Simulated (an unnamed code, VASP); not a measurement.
**Two plane-wave programs on Li**

```
CELL_PARAMETERS angstrom
2.85771 0.00000 0.00000
0.00000 2.85771 0.00000
0.00000 0.00000 2.85771
ATOMIC_POSITIONS crystal
Li 0.00000 0.00000 0.00000
```

Alike in both runs: task relaxation of cell and atoms; functional revPBE; k mesh 11 × 11 × 11; occupations fermi-dirac, width 0.1 eV; no spin polarisation.

|  | VASP | unnamed code |
| --- | --- | --- |
| version | VASP 6.6.1 | unnamed code |
| potentials or method | VASP PAW PBE potentials, release 64 (Li_sv) | plane waves (420 eV) with PAW, scalar-relativistic |
| plane-wave cutoff (eV) | 750 | 420 |
| valence electrons in the cell | 3 | 3 |

|  | VASP | unnamed code | unnamed code less VASP |
| --- | --- | --- | --- |
| relaxed volume (Å³/atom) | 21.22 | 21.40 | +0.176 |
| relaxed length of the cell vector where the two differ most in proportion (Å) | 2.769 | 2.776 | +0.0076 |

VASP's potentials were made for PBE, not for revPBE.
